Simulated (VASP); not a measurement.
# Si4BW (P1) in VASP: a series of runs

Si4BW is run at these levels: PBE; tasks: relaxation of cell and atoms, single point.

Program: VASP 6.6.1. These are calculated values, not measurements. Logs are shortened: lines on timing, memory, paths and dates and some standing lists are left out, and cuts for length are marked.

## 1. The cell of the first run

The typed cell holds 12 atoms: a = 2.771 Å, b = 5.626 Å, c = 11.214 Å, α = 90.46°, β = 90.40°, γ = 90.12°.

## 2. Relaxation of cell and atoms, PBE

Input file INCAR:

```
SYSTEM = Si4BW
ALGO = Normal
EDIFF = 1E-6
EDIFFG = -0.04
ENCUT = 600
GGA = PE
IBRION = 2
ISIF = 3
ISMEAR = 0
LASPH = .True.
LCHARG = .False.
LREAL = .False.
LWAVE = .False.
NELM = 100
NSW = 90
PREC = Accurate
SIGMA = 0.1
```

Input file KPOINTS:

```
k-points
0
Gamma
  6 4 2
  0 0 0
```

Input file POSCAR:

```
Si4BW
1.0
    2.7708504764      0.0000000000      0.0000000000
   -0.0114949815      5.6263747087      0.0000000000
   -0.0790829355     -0.0893381736     11.2135352367
Si B W
8 2 2
Direct
    0.0069048071      0.1635547665      0.8212562611
    0.9957820153      0.1582114180      0.3256264024
    0.0002160293      0.8344229481      0.6828491755
    0.0059233072      0.8497158597      0.1726526343
    0.0092400802      0.3661033294      0.5778626200
    0.0042128087      0.3478606832      0.0749653510
    0.9991238364      0.6214380311      0.9294483027
    0.9937106801      0.6615004973      0.4173153736
    0.9845097314      0.4983353535      0.7517832992
    0.0013733320      0.5025700697      0.2455785973
    0.5003086541      0.0066025999      0.5074338611
    0.4986947183      0.9896844435      0.9932281219
```

Potentials or basis: VASP PAW PBE potentials, release 64 (Si, B, W_sv).

Launch:

```console
$ cat potpaw_PBE.64/Si/POTCAR potpaw_PBE.64/B/POTCAR potpaw_PBE.64/W_sv/POTCAR > POTCAR
$ mpirun -np 1 vasp_std > vasp.out
```

OUTCAR:

```text
SYSTEM = Si4BW
   EDIFF = 1E-6
   EDIFFG = -0.04
   ENCUT = 600
   GGA = PE
   IBRION = 2
   ISIF = 3
   ISMEAR = 0
   LASPH = .True.
   LREAL = .False.
   NELM = 100
   NSW = 90
   PREC = Accurate

 ion  position               nearest neighbor table
   1  0.007  0.164  0.821-   9 2.04   3 2.41  12 2.56  12 2.59   7 2.84   5 2.97   6 3.02
   2  0.996  0.158  0.326-  10 2.14   4 2.43  11 2.61  11 2.61   8 2.99   8 3.00   6 3.01   5 3.05

   3  0.000  0.834  0.683-   9 2.05   1 2.41  11 2.59  11 2.61   5 2.88   7 3.02   8 3.13
   4  0.006  0.850  0.173-  10 2.12   2 2.43  12 2.57  12 2.58   8 2.95   7 3.01   6 3.02   6 3.02

   5  0.009  0.366  0.578-   9 2.08   8 2.46  11 2.56  11 2.58   3 2.88   1 2.97   2 3.05
   6  0.004  0.348  0.075-  10 2.10   7 2.25  12 2.60  12 2.61   2 3.01   4 3.02   1 3.02   4 3.02

   7  0.999  0.621  0.929-   9 2.10   6 2.25  12 2.58  12 2.59   1 2.84   4 3.01   3 3.02
   8  0.994  0.662  0.417-  10 2.12   5 2.46  11 2.58  11 2.59   4 2.95   2 2.99   2 3.00   3 3.13

   9  0.985  0.498  0.752-   1 2.04   3 2.05   5 2.08   7 2.10
  10  0.001  0.503  0.246-   6 2.10   8 2.12   4 2.12   2 2.14
  11  0.500  0.007  0.507-   5 2.56   5 2.58   8 2.58   8 2.59   3 2.59   3 2.61   2 2.61   2 2.61

  12  0.499  0.990  0.993-   1 2.56   4 2.57   4 2.58   7 2.58   1 2.59   7 2.59   6 2.60   6 2.61

  LATTYP: Found a triclinic cell.
 ALAT       =    12.4736341704
 B/A-ratio  =     0.2221365833
 C/A-ratio  =     0.4510623267
 COS(alpha) =     0.0020430487
 COS(beta)  =     0.0080568646
 COS(gamma) =     0.4379331591

  Lattice vectors:

 A1 = (  -5.4626180173,   0.0893381736, -11.2135352367)
 A2 = (  -2.7708504764,   0.0000000000,   0.0000000000)
 A3 = (  -0.0114949815,   5.6263747087,   0.0000000000)

Analysis of symmetry for initial positions (statically):
=====================================================================
 Subroutine PRICEL returns:
 Original cell was already a primitive cell.

 Routine SETGRP: Setting up the symmetry group for a
 triclinic supercell.

 Subroutine GETGRP returns: Found  1 space group operations
 (whereof  1 operations were pure point group operations)
 out of a pool of  2 trial point group operations.

The static configuration has the point symmetry C_1 .

Analysis of symmetry for dynamics (positions and initial velocities):
=====================================================================
 Subroutine PRICEL returns:
 Original cell was already a primitive cell.

 Routine SETGRP: Setting up the symmetry group for a
 triclinic supercell.

 Subroutine GETGRP returns: Found  1 space group operations
 (whereof  1 operations were pure point group operations)
[... 143 lines left out ...]
  volume/ion in A,a.u.               =      14.57        98.31
  Fermi-wavevector in a.u.,A,eV,Ry     =   1.183209  2.235940 19.047925  1.399983
  Thomas-Fermi vector in A             =   2.319448
   LORBIT       =      0    0 simple, 1 ext, 2 COOP (PROOUT), +10 PAW based schemes
   GGA     = PE    functional components
   LHFCALC =     F    Hartree Fock is set to
   AEXX    =    0.0000 exact exchange contribution
   IVDW    =     0    specifies the selected vdW correction
   LEPSILON=     F    determine dielectric tensor
   LRPA    =     F    only Hartree local field effects (RPA)
 conjugate gradient relaxation of ions
 non-spin polarized calculation
 Gauss-broadening in eV      SIGMA  =   0.10
  energy-cutoff  :      600.00
  volume of cell :      174.82
 maximum number of plane-waves:      5864
 NGX is ok and might be reduce to    24

--------------------------------------- Ionic step        1  -------------------------------------------

 number of electron      66.0000001 magnetization

 Free energy of the ion-electron system (eV)
  ---------------------------------------------------
  ext. energy  EPLUGINS =         0.00000000
  ---------------------------------------------------
  free energy    TOTEN  =       -79.30159709 eV

  energy without entropy =      -79.26831345  energy(sigma->0) =      -79.28495527

------------------------ aborting loop because EDIFF is reached ----------------------------------------

  FORCE on cell =-STRESS in cart. coord.  units (eV):
  Direction    XX          YY          ZZ          XY          YZ          ZX
  --------------------------------------------------------------------------------------
  -------------------------------------------------------------------------------------
  Total       -6.3784473      1.4001537     -0.0292250      0.0371247     -0.3186358      0.5868174
  in kB      -58.4576376     12.8322260     -0.2678434      0.3402428     -2.9202558      5.3781049
  external PRESSURE =     -15.2977517 kB  Pullay stress =       0.0000000 kB
[... 119 lines left out ...]
  FREE ENERGIE OF THE ION-ELECTRON SYSTEM (eV)
  ---------------------------------------------------
  free  energy   TOTEN  =       -79.5344134449 eV

  energy  without entropy=      -79.5102294668  energy(sigma->0) =      -79.52232146

[... ionic steps 4 to 13 ...]

--------------------------------------- Ionic step       14  -------------------------------------------

 number of electron      66.0000003 magnetization

------------------------ aborting loop because EDIFF is reached ----------------------------------------
[... 87 lines left out ...]
--------------------------------------- Ionic step       16  -------------------------------------------

 number of electron      66.0000002 magnetization

 Free energy of the ion-electron system (eV)
  ---------------------------------------------------
  ext. energy  EPLUGINS =         0.00000000
  ---------------------------------------------------
  free energy    TOTEN  =       -79.66689827 eV

  energy without entropy =      -79.64281769  energy(sigma->0) =      -79.65485798

 E-fermi :   8.9394     XC(G=0): -11.3242

 val. band max:        8.9355298158   @ k =   0.3333   0.0000   0.0000
 cond. band min:       8.9421053884   @ k =   0.1667   0.2500   0.5000
 fundamental gap:      0.0065755726
 Fermi energy:         8.9393668259

 k-point     1 :       0.0000    0.0000    0.0000
  band No.  band energies     occupation
      1     -64.6693      2.00000
      2     -64.6687      2.00000
      3     -28.9828      2.00000
      4     -28.9822      2.00000
      5     -28.9820      2.00000
      6     -28.9815      2.00000
[... 1021 lines left out ...]
     39      11.7793      0.00000
     40      11.7821      0.00000

 [... further k-points ...]
[... 5 lines left out ...]
  --------------------------------------------------------------------------------------
  -------------------------------------------------------------------------------------
  Total       -0.0544264      0.0156355     -0.0309278     -0.0012161      0.0248957     -0.0050665
  in kB       -0.5055492      0.1452332     -0.2872783     -0.0112963      0.2312481     -0.0470607
  external PRESSURE =      -0.2158648 kB  Pullay stress =       0.0000000 kB
[... 27 lines left out ...]
  FREE ENERGIE OF THE ION-ELECTRON SYSTEM (eV)
  ---------------------------------------------------
  free  energy   TOTEN  =       -79.6668982654 eV

  energy  without entropy=      -79.6428176913  energy(sigma->0) =      -79.65485798

 reached required accuracy - stopping structural energy minimisation
```

OSZICAR:

```text
N       E                     dE             d eps       ncg     rms          rms(c)
DAV:   1     0.489593112705E+03    0.48959E+03   -0.35273E+04  2464   0.172E+03
DAV:   2    -0.490681824032E+02   -0.53866E+03   -0.52223E+03  2568   0.384E+02
DAV:   3    -0.811871176192E+02   -0.32119E+02   -0.30786E+02  2888   0.821E+01
DAV:   4    -0.820511172020E+02   -0.86400E+00   -0.85412E+00  2744   0.132E+01
[... 152 lines left out ...]
DAV:   2    -0.796669886615E+02   -0.35037E-03   -0.89452E-03  2352   0.559E-01    0.689E-02
DAV:   3    -0.796669149536E+02    0.73708E-04   -0.62688E-04  2776   0.130E-01    0.286E-02
DAV:   4    -0.796669002555E+02    0.14698E-04   -0.76381E-05  2744   0.476E-02    0.115E-02
DAV:   5    -0.796668990229E+02    0.12325E-05   -0.13149E-05  2632   0.185E-02    0.997E-03
DAV:   6    -0.796668982654E+02    0.75757E-06   -0.43638E-06  2008   0.109E-02
  16 F= -.79666898E+02 E0= -.79654858E+02  d E =-.466032E-03
```

Run time: 42 min. Hardware: 1 thread of Intel Xeon Platinum 8259CL at 2.50GHz (Skylake/Cascade Lake), shared host; peak memory 0.47 GiB.

What came out:

* Free energy: -79.6669 eV
* Relaxed volume: 14.37 Å³/atom
* Relaxed cell: a = 2.675 Å, b = 5.678 Å, c = 11.357 Å, α = 90.01°, β = 90.00°, γ = 90.00°
* Space group after relaxing (to 0.1 Å): P4/m (No. 83)
* Energy gained by relaxing: 30.4 meV/atom
* Ionic steps: 16
* Pressure after relaxing: 0.0 GPa
* Largest force after relaxing: 0.020 eV/Å
* Band gap on the k mesh: zero (bands 33 and 34 overlap by 3.21 eV)

Forces on the atoms (eV/Å):
```
Si   0.001  0.005 -0.003
Si   0.000 -0.006  0.016
Si   0.004 -0.011  0.010
Si  -0.003  0.005 -0.019
Si   0.003 -0.015  0.010
Si  -0.005  0.007  0.002
Si   0.003 -0.001 -0.001
Si   0.001  0.007 -0.011
B   -0.003  0.016 -0.001
B   -0.001 -0.013 -0.002
W    0.001 -0.005 -0.003
W    0.001  0.010  0.002
```

The path:
| step | energy change (eV) | largest force (eV/Å) | pressure (GPa) | volume (Å³) |
| --- | --- | --- | --- | --- |
| 1 | 0.0000 | 1.4597 | -1.53 | 174.82 |
| 2 | -0.2273 | 0.5119 | 1.18 | 171.27 |
| 3 | -0.2328 | 0.5703 | 1.83 | 170.59 |
| 4 | -0.2979 | 0.5349 | -0.95 | 173.44 |
| 5 | -0.2982 | 0.5345 | -0.78 | 173.24 |
| 6 | -0.3366 | 0.2752 | 0.07 | 172.33 |
| 7 | -0.3411 | 0.3027 | 0.49 | 171.91 |
| 8 | -0.3536 | 0.1989 | -0.38 | 172.81 |
| 9 | -0.3546 | 0.1987 | -0.70 | 173.15 |
| 10 | -0.3615 | 0.1425 | 0.23 | 172.19 |
| 11 | -0.3615 | 0.1411 | 0.20 | 172.23 |
| 12 | -0.3636 | 0.0635 | -0.03 | 172.48 |
| 13 | -0.3639 | 0.0606 | -0.14 | 172.62 |
| 14 | -0.3648 | 0.0531 | 0.06 | 172.40 |
| 15 | -0.3648 | 0.0532 | 0.08 | 172.37 |
| 16 | -0.3653 | 0.0201 | -0.02 | 172.49 |

Final structure:
```yaml
crystal:
  lattice:
    - [2.67455, 0.00257, 0.00930]
    - [-0.00577, 5.67833, 0.02231]
    - [-0.03929, -0.04660, 11.35722]
  atoms:
    - { symbol: Si, position: [0.00012, 0.15364, 0.82159] }
    - { symbol: Si, position: [0.99987, 0.15465, 0.32142] }
    - { symbol: Si, position: [0.99932, 0.84594, 0.67831] }
    - { symbol: Si, position: [0.00068, 0.84594, 0.17870] }
    - { symbol: Si, position: [0.99936, 0.35732, 0.57699] }
    - { symbol: Si, position: [0.00087, 0.35662, 0.07701] }
    - { symbol: Si, position: [0.99992, 0.64272, 0.92289] }
    - { symbol: Si, position: [0.99953, 0.64330, 0.42308] }
    - { symbol: B, position: [0.00012, 0.49958, 0.75000] }
    - { symbol: B, position: [0.00029, 0.50039, 0.25001] }
    - { symbol: W, position: [0.49970, 0.00042, 0.49992] }
    - { symbol: W, position: [0.50022, 0.99949, 0.00007] }
```

Levels at points of the mesh, in eV from the Fermi level:
```tsv
k point	band 30	band 31	band 32	band 33	band 34	band 35	band 36	band 37
(0.00, 0.00, 0.00)	-0.52	0.96	1.71	1.83	1.84	1.84	2.05	2.13
(0.50, 0.00, 0.00)	-2.45	-2.12	-1.51	-0.85	-0.72	-0.62	-0.37	0.27
(0.00, 0.50, 0.00)	-1.57	-0.52	0.95	1.71	1.75	1.75	1.84	2.05
(0.50, 0.50, 0.00)	-1.80	-1.51	-1.03	-1.02	-0.72	-0.62	0.10	0.83
(0.00, 0.00, 0.50)	-1.00	1.63	1.63	1.77	1.77	1.84	1.84	2.01
(0.50, 0.00, 0.50)	-2.63	-1.14	-1.13	-0.57	-0.56	-0.45	-0.45	0.59
(0.00, 0.50, 0.50)	-1.32	0.15	0.15	1.73	1.73	1.80	1.80	2.32
(0.50, 0.50, 0.50)	-2.06	-1.42	-1.41	-1.39	-1.38	-0.18	-0.18	1.63
```

Caveat: the k points lie up to 0.39 Å⁻¹ apart in the final cell, too coarse for converged energies and pressures of a metal; spin-orbit coupling is left out, which moves the levels of the heavy elements.

## 3. Single point, PBE

Input file INCAR:

```
PREC = Accurate
ENCUT = 520
EDIFF = 1E-7
ISMEAR = 0
SIGMA = 0.1
LREAL = F
LASPH = T
NELM = 80
ALGO = Normal
ISIF = 2
LWAVE = F
LCHARG = T
GGA = PE
LELF = T
LVHAR = T
NBANDS = 45
```

Input file KPOINTS:

```
regular mesh
0
Gamma
  6 4 2
```

POSCAR is that of step 2.

Potentials or basis: VASP PAW PBE potentials, release 64 (Si, B, W_sv).

Launch:

```console
$ cat potpaw_PBE.64/Si/POTCAR potpaw_PBE.64/B/POTCAR potpaw_PBE.64/W_sv/POTCAR > POTCAR
$ mpirun -np 1 vasp_std > vasp.out
```

Run time: 2.6 min. Hardware: 1 thread of Intel Xeon Platinum 8488C (Sapphire Rapids), shared host; peak memory 0.38 GiB.

The run converged. Its results:

| Quantity | Value |
| --- | --- |
| Free energy | -79.2995 eV |
| Pressure | -1.5 GPa |
| Largest force | 1.459 eV/Å |
| Band gap on the k mesh | zero (bands 33 and 34 overlap by 2.42 eV) |

Forces on the atoms (eV/Å):
```
Si  -0.081 -0.327  0.036
Si   0.024 -0.164 -0.164
Si   0.004  0.359 -0.213
Si  -0.028  0.117  0.355
Si  -0.066  0.036 -0.376
Si  -0.013 -0.772  0.718
Si  -0.029  1.196 -0.836
Si   0.044 -0.522  0.281
B    0.125  0.051  0.063
B   -0.015 -0.061  0.266
W   -0.016  0.010 -0.386
W    0.051  0.077  0.255
```

Stress tensor (GPa, compression positive):
```
-5.86  0.03  0.54
 0.03  1.27 -0.29
 0.54 -0.29 -0.04
```

Levels at points of the mesh, in eV from the Fermi level:
| k point | band 31 | band 32 | band 33 | band 34 | band 35 | band 36 |
| --- | --- | --- | --- | --- | --- | --- |
| (0.00, 0.00, 0.00) | 1.21 | 1.35 | 1.38 | 1.43 | 1.46 | 2.53 |
| (0.50, 0.00, 0.00) | -1.81 | -1.60 | -0.85 | -0.56 | -0.46 | -0.11 |
| (0.00, 0.50, 0.00) | 0.14 | 1.16 | 1.23 | 1.32 | 1.42 | 1.44 |
| (0.50, 0.50, 0.00) | -1.50 | -1.04 | -0.87 | -0.67 | -0.28 | 0.24 |
| (0.00, 0.00, 0.50) | 1.26 | 1.32 | 1.38 | 1.43 | 1.69 | 2.37 |
| (0.50, 0.00, 0.50) | -0.97 | -0.69 | -0.60 | -0.51 | -0.30 | -0.02 |
| (0.00, 0.50, 0.50) | 0.52 | 0.79 | 1.18 | 1.22 | 1.37 | 1.38 |
| (0.50, 0.50, 0.50) | -1.46 | -1.23 | -1.20 | -1.04 | -0.21 | 0.06 |

Caveat: the k points lie up to 0.38 Å⁻¹ apart, too coarse for converged energies and pressures of a metal; spin-orbit coupling is left out, which moves the levels of the heavy elements; forces of over 1 eV/Å act on the atoms, so gaps and moduli don't describe the material at rest.
